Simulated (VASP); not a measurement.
Write the native input for VASP 6.6.1 that does the following.

| Property | Result |
| --- | --- |
| Task | single point |
| Functional | PBE |
| Dispersion | D3(BJ) |
| Potentials or basis | VASP PAW PBE potentials, release 64 (Nb_sv) |
| Cutoff | 500 eV |
| k mesh | 18 × 18 × 18 |
| Occupations | gaussian, width 0.1 eV |
| Spin | no spin polarisation |
| Dipole correction | no |
| Further INCAR settings | ALGO = Normal; EDIFF = 1e-06; NBANDS = 12 |

The structure of Nb lies in POSCAR:

```
Nb
1.0
   -1.6333448970      1.6333448970      1.6333448970
    1.6333448970     -1.6333448970      1.6333448970
    1.6333448970      1.6333448970     -1.6333448970
Nb
1
Direct
    0.0000000000      0.0000000000      0.0000000000
```

The input as run:

INCAR

```
SYSTEM = Nb
ALGO = Normal ; EDIFF = 1E-6
ENCUT = 500 ; GGA = PE
GGA_COMPAT = .FALSE. ; ISIF = 2
ISMEAR = 0 ; IVDW = 12
LASPH = .TRUE. ; LCHARG = .FALSE.
LREAL = .FALSE. ; LWAVE = .FALSE.
NBANDS = 12 ; NELM = 120
PREC = Accurate ; SIGMA = 0.1
```

KPOINTS

```
k-points
0
G
  18 18 18
  0 0 0
```

Potentials or basis: VASP PAW PBE potentials, release 64 (Nb_sv).

Run with:

```bash
$ cat potpaw_PBE.64/Nb_sv/POTCAR > POTCAR
$ mpirun -np 1 vasp_std > vasp.out
```

Results of the run:

The pressure is -0.4 GPa. The band gap on the k mesh is zero (an odd number of electrons rules out a gap without spin polarisation) and the dispersion energy per atom is -0.761 eV.

Run time: 26 s on 1 thread of Intel Xeon 8481C, on a shared host, peak memory 0.17 GiB.
